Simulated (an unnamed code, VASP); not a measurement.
NaB4 in VASP and in the unnamed code

```
Na B
1.0
     0.00000    1.71948    8.44081
     1.45844    0.00000    8.44081
     1.45844    1.71948    0.00000
Na B
1 4
Direct
  0.00000 0.00000 0.00000
  0.36778 0.36778 0.63222
  0.80298 0.80298 0.19702
  0.19702 0.19702 0.80298
  0.63222 0.63222 0.36778
```

Change from the starting cell: species swapped into the MnFe4 type (Fmmm, No. 69).

Alike in both runs: functional PBE; k mesh 7 × 7 × 7; occupations gaussian, width 0.2 eV; no spin polarisation.

The unnamed code relaxed the structure, and its values are those at the end. VASP's run is a single point on that final structure, the one shown.

|  | VASP | unnamed code |
| --- | --- | --- |
| version | VASP 6.6.1 | unnamed code |
| potentials or method | VASP PAW PBE potentials, release 64 (Na_pv, B) | scalar-relativistic, plane waves, PAW |
| plane-wave cutoff (eV) | 500 | 420 |
| valence electrons in the cell | 19 | 21 |

The unnamed code gave:

- gap on the k mesh at the Fermi level (eV): none
- pressure (GPa): 0.2
- rms of the force components (eV/Å): 0.010

Q: Estimate VASP's values.

A: gap on the k mesh at the Fermi level (eV): none; pressure (GPa): 0.3; rms of the force components (eV/Å): 0.009.

A gap of «none» marks a metal or a gap that the smearing closes. VASP's potentials hold 19 valence electrons a cell and the unnamed code's 21, so a difference there can come from the potentials and not from the codes.

The k mesh is coarse, so the values compare programs but aren't converged.

Cost of the runs:

|  | VASP | unnamed code |
| --- | --- | --- |
| wall time | not given | 36 s |
| run on | 1 core | 1 thread |
| processor | Intel Xeon 8259CL | Arm Neoverse V1 |
| launch command | `mpirun -np 1 vasp_std > vasp.out` | `dft run input.yaml --threads 1 --pin off --max-ram 2560MiB --backend cpu --events-out ev --progress --plain --runs-dir out` |

Each run was timed once on a host shared with other jobs, which can slow it. The unnamed code's time covers its whole relaxation, of 10 steps. The unnamed code was a development build.
